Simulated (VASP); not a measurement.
# H10C2S in VASP: a series of runs

Runs on H10C2S. Level: LDA. Tasks: single point.

Everything below comes from runs of VASP 6.6.1. Logs are shortened: lines on timing, memory, paths and dates and some standing lists are left out, and cuts for length are marked.

### 1 The cell of the first run

The cell holds a disordered packing, 39 atoms: a = 8.233 Å, b = 8.233 Å, c = 8.233 Å, α = 90.00°, β = 90.00°, γ = 90.00°.

### 2 Single point, LDA

File INCAR:

```
  ALGO = Normal
  EDIFF = 1E-6
  ENCUT = 520
  GGA = CA
  GGA_COMPAT = False
  ISIF = 2
  ISMEAR = -1
  LASPH = True
  LCHARG = False
  LREAL = Auto
  LWAVE = False
  NBANDS = 61
  NELM = 120
  PREC = Accurate
  SIGMA = 0.05
```

File KPOINTS:

```
k-points
0
Gamma
  1 1 1
```

File POSCAR:

```
H10C2S
1.0
    8.2327460000      0.0000000000      0.0000000000
    0.0000000000      8.2327460000      0.0000000000
    0.0000000000      0.0000000000      8.2327460000
S H C
3 30 6
Direct
    0.9387025908      0.0756734144      0.2173758306
    0.7430449087      0.5326290888      0.2304212956
    0.6558443562      0.4182929973      0.6271054640
    0.8439954300     -0.0529106570      0.2218579317
    0.8396469416      0.1763081237      0.2953571020
    0.8434002458      0.4086242913      0.1925967350
    0.7008597132      0.5546387560      0.0680939264
    0.7424132847      0.5546509026      0.6198053481
    0.5530596960      0.4801192700      0.5182353494
    0.2784125734      0.1236646922     -0.1669066433
    0.2525159892     -0.0513437436     -0.0260666368
    0.1410100591      0.1515047349     -0.0077981271
    0.3554949952      0.1423340402      0.0518053150
    0.6895026277      0.8121955906      0.3703745992
    0.6443050715      1.0068693969      0.4550729489
    0.8066810272      0.8886099486      0.5300054198
    0.6067112966      0.8135924514      0.5719355365
    0.2581763120      0.6497589018      0.1142875050
    0.3657588853      0.5157938797      0.2352435020
    0.2002369562      0.6427503047      0.3339468994
    0.3900399697      0.7307768271      0.2788377049
    0.2491756699      0.0762078655      0.6306279824
    0.1150405952     -0.0312653882      0.4916828480
    0.2909843204     -0.1323859621      0.5588171917
    0.2960494591      0.0396951394      0.4109321483
    0.9280135692      0.7524463891      0.6679302386
    0.8445055878      0.6395800381      0.8518785834
    0.8417118662      0.8685558865      0.8244515257
    1.0343086013      0.7404333864      0.8338287128
    0.1730406841      0.3215330584      0.4698432334
    0.0716285915      0.4876015852      0.5813734567
    0.1536182460      0.3432876467      0.6903407441
   -0.0266982608      0.2888465161      0.5813491635
    0.2600104509      0.0880386690     -0.0366463389
    0.6832228275      0.8846380054      0.4860711116
    0.3025721916      0.6329844259      0.2462361890
    0.2373084266     -0.0188394006      0.5275153636
    0.9104860031      0.7555437760      0.7956033139
    0.0913182552      0.3587381416      0.5731259048
```

Potentials or basis: VASP PAW LDA potentials, release 64 (S, H, C).

On the command line:

```console
cat potpaw_LDA.64/S/POTCAR potpaw_LDA.64/H/POTCAR potpaw_LDA.64/C/POTCAR > POTCAR
mpirun -np 1 vasp_gam > vasp.out
```

OUTCAR:

```text
EDIFF = 1E-6
   ENCUT = 520
   GGA = CA
   ISIF = 2
   ISMEAR = -1
   LASPH = True
   LREAL = Auto
   NELM = 120
   PREC = Accurate

 ion  position               nearest neighbor table
   1  0.939  0.076  0.217-   4 1.32   5 1.33
   2  0.743  0.533  0.230-   6 1.35   7 1.39
   3  0.656  0.418  0.627-   8 1.33   9 1.33
   4  0.844  0.947  0.222-   1 1.32
   5  0.840  0.176  0.295-   1 1.33
   6  0.843  0.409  0.193-   2 1.35
   7  0.701  0.555  0.068-   2 1.39
   8  0.742  0.555  0.620-   3 1.33
   9  0.553  0.480  0.518-   3 1.33
[... 22 lines left out ...]
  32  0.154  0.343  0.690-  39 1.10
  33  0.973  0.289  0.581-  39 1.13
  34  0.260  0.088  0.963-  10 1.12  12 1.14  11 1.15  13 1.16
  35  0.683  0.885  0.486-  16 1.08  15 1.09  17 1.11  14 1.12
  36  0.303  0.633  0.246-  19 1.10  20 1.11  21 1.11  18 1.15
  37  0.237  0.981  0.528-  23 1.05  24 1.07  22 1.16  25 1.18
  38  0.910  0.756  0.796-  26 1.06  29 1.07  28 1.11  27 1.19
  39  0.091  0.359  0.573-  31 1.08  32 1.10  30 1.13  33 1.13

  LATTYP: Found a simple cubic cell.
 ALAT       =     8.2327460000

  Lattice vectors:

 A1 = (   8.2327460000,   0.0000000000,   0.0000000000)
 A2 = (   0.0000000000,   8.2327460000,   0.0000000000)
 A3 = (   0.0000000000,   0.0000000000,   8.2327460000)

Analysis of symmetry for initial positions (statically):
=====================================================================
 Subroutine PRICEL returns:
 Original cell was already a primitive cell.

 Routine SETGRP: Setting up the symmetry group for a
 simple cubic supercell.

 Subroutine GETGRP returns: Found  1 space group operations
 (whereof  1 operations were pure point group operations)
 out of a pool of 48 trial point group operations.

The static configuration has the point symmetry C_1 .

Analysis of symmetry for dynamics (positions and initial velocities):
=====================================================================
 Subroutine PRICEL returns:
 Original cell was already a primitive cell.

 Routine SETGRP: Setting up the symmetry group for a
 simple cubic supercell.

 Subroutine GETGRP returns: Found  1 space group operations
 (whereof  1 operations were pure point group operations)
 out of a pool of 48 trial point group operations.

The dynamic configuration has the point symmetry C_1 .

 Subroutine INISYM returns: Found  1 space group operations
 (whereof  1 operations are pure point group operations),
 and found     1 'primitive' translations

----------------------------------------------------------------------------------------

                                     Primitive cell

  volume of cell :     557.9999

  direct lattice vectors                    reciprocal lattice vectors
     8.232746000  0.000000000  0.000000000     0.121466155  0.000000000  0.000000000
     0.000000000  8.232746000  0.000000000     0.000000000  0.121466155  0.000000000
     0.000000000  0.000000000  8.232746000     0.000000000  0.000000000  0.121466155

  length of vectors
     8.232746000  8.232746000  8.232746000     0.121466155  0.121466155  0.121466155

  position of ions in fractional coordinates (direct lattice)
     0.938702591  0.075673414  0.217375831
     0.743044909  0.532629089  0.230421296
     0.655844356  0.418292997  0.627105464
     0.843995430  0.947089343  0.221857932
     0.839646942  0.176308124  0.295357102
     0.843400246  0.408624291  0.192596735
[... 31 lines left out ...]
     0.910486003  0.755543776  0.795603314
     0.091318255  0.358738142  0.573125905

  ion indices of the primitive-cell ions
   primitive index   ion index
                 1           1
                 2           2
                 3           3
                 4           4
                 5           5
                 6           6
[... 31 lines left out ...]
                38          38
                39          39

----------------------------------------------------------------------------------------

 KPOINTS: k-points

Automatic generation of k-mesh.
 Grid dimensions read from file:
 generate k-points for:    1    1    1

 Generating k-lattice:

  Cartesian coordinates                     Fractional coordinates (reciprocal lattice)
     0.121466155  0.000000000  0.000000000     1.000000000  0.000000000  0.000000000
     0.000000000  0.121466155  0.000000000     0.000000000  1.000000000  0.000000000
     0.000000000  0.000000000  0.121466155     0.000000000  0.000000000  1.000000000

  Length of vectors
     0.121466155  0.121466155  0.121466155

  Shift w.r.t. Gamma in fractional coordinates (k-lattice)
     0.000000000  0.000000000  0.000000000

 Subroutine IBZKPT returns following result:
 ===========================================

 Found      1 irreducible k-points:

 Following reciprocal coordinates:
            Coordinates               Weight
  0.000000  0.000000  0.000000      1.000000
   k-points           NKPTS =      1   k-points in BZ     NKDIM =      1   number of bands    NBANDS=     61
   number of dos      NEDOS =    301   number of ions     NIONS =     39
   total plane-waves  NPLWV = 262144
   dimension x,y,z NGX =    64 NGY =   64 NGZ =   64
   dimension x,y,z NGXF=   128 NGYF=  128 NGZF=  128
   ions per type =               3  30   6
   NGX,Y,Z   is equivalent  to a cutoff of  12.92, 12.92, 12.92 a.u.
   NGXF,Y,Z  is equivalent  to a cutoff of  25.85, 25.85, 25.85 a.u.
 SYSTEM =  unknown system
   PREC   = accura    normal or accurate (medium, high low for compatibility)
   ISTART =      0    job   : 0-new  1-cont  2-samecut
   ICHARG =      2    charge: 1-file 2-atom 10-const
   ISPIN  =      1    spin polarized calculation?
   LNONCOLLINEAR =      F non collinear calculations
   LSORBIT =      F    spin-orbit coupling
   LASPH  =      T    aspherical Exc in radial PAW
   ENCUT  =  520.0 eV  38.22 Ry    6.18 a.u.  15.31 15.31 15.31*2*pi/ulx,y,z
   NELM   =    120;   NELMIN=  2; NELMDL= -5     # of ELM steps
   EDIFF  = 0.1E-05   stopping-criterion for ELM
   LREAL  =      T    real-space projection
   EDIFFG = 0.1E-04   stopping-criterion for IOM
   NSW    =      0    number of steps for IOM
   IBRION =     -1    ionic relax: 0-MD 1-quasi-New 2-CG
   NFREE  =      0    steps in history (QN), initial steepest desc. (CG)
   ISIF   =      2    stress and relaxation
   ISYM   =      2    0-nonsym 1-usesym 2-fastsym
   POTIM  = 0.5000    time-step for ionic-motion
   TEBEG  =    0.0;   TEEND  =   0.0 temperature during run
   PSTRESS=    0.0 pullay stress
   NELECT =      72.0000    total number of electrons
   NUPDOWN=      -1.0000    fix difference up-down
   EMIN   =  10.00;   EMAX   =-10.00  energy-range for DOS
   EFERMI =   0.00;   METHOD = LEGACY
   ISMEAR =    -1;   SIGMA  =   0.05  broadening in eV -4-tet -1-fermi 0-gaus
   EFERMI_NEDOS =   21; number of points for ismear=-14 and -15
   IALGO  =     38    algorithm
   IMIX   =      4    mixing-type and parameters
     AMIX     =   0.40;   BMIX     =  1.00
     AMIX_MAG =   1.60;   BMIX_MAG =  1.00
  volume/ion in A,a.u.               =      14.31        96.55
  Fermi-wavevector in a.u.,A,eV,Ry     =   0.827258  1.563291  9.311225  0.684356
  Thomas-Fermi vector in A             =   1.939431
   LORBIT       =      0    0 simple, 1 ext, 2 COOP (PROOUT), +10 PAW based schemes
   GGA     = CA    functional components
   LHFCALC =     F    Hartree Fock is set to
   AEXX    =    0.0000 exact exchange contribution
   IVDW    =     0    specifies the selected vdW correction
   LEPSILON=     F    determine dielectric tensor
   LRPA    =     F    only Hartree local field effects (RPA)
 non-spin polarized calculation
  energy-cutoff  :      520.00
  volume of cell :      558.00
 maximum number of plane-waves:      7578
 NGX is ok and might be reduce to    64
   NGX = 31   NGY = 31   NGZ = 31

 number of electron      72.0000002 magnetization

 Free energy of the ion-electron system (eV)
  ---------------------------------------------------
  ext. energy  EPLUGINS =         0.00000000
  ---------------------------------------------------
  free energy    TOTEN  =      -183.19188290 eV

  energy without entropy =     -183.19188290  energy(sigma->0) =     -183.19188290

 E-fermi :  -2.3363     XC(G=0):  -6.0970

 val. band max:       -3.5608695717   @ k =   0.0000   0.0000   0.0000
 cond. band min:       0.4446395619   @ k =   0.0000   0.0000   0.0000
 fundamental gap:      4.0055091336
 Fermi energy:        -2.3363432400

 k-point     1 :       0.0000    0.0000    0.0000
  band No.  band energies     occupation
      1     -16.1711      2.00000
      2     -16.0067      2.00000
      3     -15.8271      2.00000
      4     -14.7236      2.00000
      5     -14.3767      2.00000
      6     -14.3496      2.00000
[... 40 lines left out ...]
     47       3.3220      0.00000
     48       3.4659      0.00000
 [bands above 48 left out]

------------------------ aborting loop because EDIFF is reached ----------------------------------------

  FORCE on cell =-STRESS in cart. coord.  units (eV):
  Direction    XX          YY          ZZ          XY          YZ          ZX
  --------------------------------------------------------------------------------------
  -------------------------------------------------------------------------------------
  Total        1.6350661     -4.2689158     -5.3214219     -1.3793255     -0.6462326      1.9453832
  in kB        4.6947423    -12.2572777    -15.2793235     -3.9604379     -1.8555186      5.5857513
  external PRESSURE =      -7.6139530 kB  Pullay stress =       0.0000000 kB

 VOLUME and BASIS-vectors are now :
 -----------------------------------------------------------------------------
  energy-cutoff  :      520.00
  volume of cell :      558.00
      direct lattice vectors                 reciprocal lattice vectors
     8.232746000  0.000000000  0.000000000     0.121466155  0.000000000  0.000000000
     0.000000000  8.232746000  0.000000000     0.000000000  0.121466155  0.000000000
     0.000000000  0.000000000  8.232746000     0.000000000  0.000000000  0.121466155

 POSITION                                       TOTAL-FORCE (eV/Angst)
 -----------------------------------------------------------------------------------
      7.72810      0.62300      1.78960         1.325882      0.577095     -0.503944
      6.11730      4.38500      1.89700        -0.338250      0.194271     -0.941881
      5.39940      3.44370      5.16280        -0.143969     -0.569029      0.336715
      6.94840      7.79715      1.82650        -0.802638     -0.649022      0.154336
      6.91260      1.45150      2.43160        -0.628925      0.133165      0.466408
      6.94350      3.36410      1.58560         0.079828     -0.084687     -0.090917
[... 31 lines left out ...]
      7.49580      6.22020      6.55000        -1.541617     -1.618539      1.627039
      0.75180      2.95340      4.71840         0.022650     -1.029007      0.367304
 -----------------------------------------------------------------------------------
    total drift:                                0.003622      0.006051      0.007698

  FREE ENERGIE OF THE ION-ELECTRON SYSTEM (eV)
  ---------------------------------------------------
  free  energy   TOTEN  =      -183.1918829018 eV

  energy  without entropy=     -183.1918829017  energy(sigma->0) =     -183.19188290
```

Run time: 23 s. Hardware: 1 thread of Intel Xeon 6975P-C (Granite Rapids), shared host; peak memory 0.43 GiB.

What came out:

| Quantity | Value |
| --- | --- |
| Free energy | -183.1919 eV |
| Pressure | -0.8 GPa |
| Largest force | 3.670 eV/Å |
| Band gap on the k mesh | 4.01 eV |

Forces in eV/Å, atoms in the order of the input:
```
S    1.326  0.577 -0.504
S   -0.338  0.194 -0.942
S   -0.144 -0.569  0.337
H   -0.803 -0.649  0.154
H   -0.629  0.133  0.466
H    0.080 -0.085 -0.091
H    0.274 -0.107  0.844
H    0.429  0.426  0.045
H   -0.411  0.059 -0.356
H    0.513 -0.264  0.769
H   -0.052  1.536  0.004
H    0.728 -0.892  0.059
H   -0.924 -0.750 -1.259
H   -0.142  0.287  0.458
H   -0.459  0.262  0.227
H    0.492  0.148  0.280
H    0.031  0.587 -0.191
H    0.211  0.297  1.419
H   -0.066 -0.120  0.694
H    0.287 -0.474 -0.388
H   -0.131 -0.285 -0.276
H   -0.187 -1.279 -1.229
H   -1.677 -0.214 -0.160
H    0.611 -0.880  0.227
H   -0.437 -0.967  1.616
H   -0.440 -0.472 -1.511
H    0.726  1.773 -1.190
H    0.664 -0.411  0.291
H    0.805  0.630  1.008
H   -0.680  0.264  0.647
H   -0.481  0.934 -0.684
H    0.295 -0.630  0.006
H    0.848  0.515 -0.359
C   -0.091  0.439  0.488
C   -0.168 -1.182 -0.881
C   -0.280  0.642 -1.402
C    1.739  3.173 -0.613
C   -1.542 -1.619  1.627
C    0.023 -1.029  0.367
```

Stress tensor (GPa, compression positive):
```
 0.47 -0.40  0.56
-0.40 -1.23 -0.19
 0.56 -0.19 -1.53
```

Levels at points of the mesh, in eV from the valence-band top:
| k point | band 32 | band 33 | band 34 | band 35 | band 36 | band 37 | band 38 | band 39 | band 40 | band 41 |
| --- | --- | --- | --- | --- | --- | --- | --- | --- | --- | --- |
| (0.00, 0.00, 0.00) | -2.26 | -1.90 | -0.46 | -0.17 | 0.00 | 4.01 | 4.82 | 5.12 | 5.47 | 5.67 |

Caveat: the k points lie up to 0.76 Å⁻¹ apart; the atoms stand as in a frame of molecular dynamics.

(Continued in part 2 of 2.)
